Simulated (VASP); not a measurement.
A run of VASP 6.6.1 is set up as follows.

Contents of INCAR:

```
SYSTEM = Fe
  PREC = Accurate
  ENCUT = 520
  EDIFF = 1E-8
  ISMEAR = -1
  SIGMA = 0.08
  LREAL = .False.
  LASPH = .True.
  NELM = 80
  ALGO = Normal
  ISIF = 2
  LWAVE = .False.
  LCHARG = .False.
  GGA = PE
  LEFG = .True.
  NBANDS = 15
```

File KPOINTS:

```
regular mesh
0
Gamma
  17 17 10
  0 0 0
```

Contents of POSCAR:

```
Fe
1.0
    2.3848896599      0.0000000000      0.0000000000
   -1.1924448299      2.0653750307      0.0000000000
    0.0000000000      0.0000000000      3.7641728074
Fe
2
Direct
    0.3333333333      0.6666666667      0.2500000000
    0.6666666667      0.3333333333      0.7500000000
```

Potentials or basis: VASP PAW PBE potentials, release 64 (Fe).

Run with:

```console
$ cat potpaw_PBE.64/Fe/POTCAR > POTCAR
$ mpirun -np 1 vasp_std > vasp.out
```

Problem. Estimate the pressure.

Solution. 33.6 GPa.

Problem. What does it give for the band gap on the k mesh?

Solution. Zero (band 8 reaches 9.00 eV, above the bottom of band 9 at 6.91 eV).

Electric field gradients, principal values (V/Å²):
```csv
atom,least,middle,greatest (by size)
1 Fe,4.371,4.373,-8.744
2 Fe,4.371,4.373,-8.744
```

Caveat: without QUAD_EFG the Cq values of the log hold for a quadrupole moment of 1 mb, not for the nuclei; the run has no spin polarisation. Spin polarisation is off, so any magnetic state and its effect on volume and gap are missing.

The VASP run behind this (2 atoms in its input) needed 42 s of wall time on one MPI rank of Intel Xeon Platinum 8488C (Sapphire Rapids). The host was shared with other jobs.
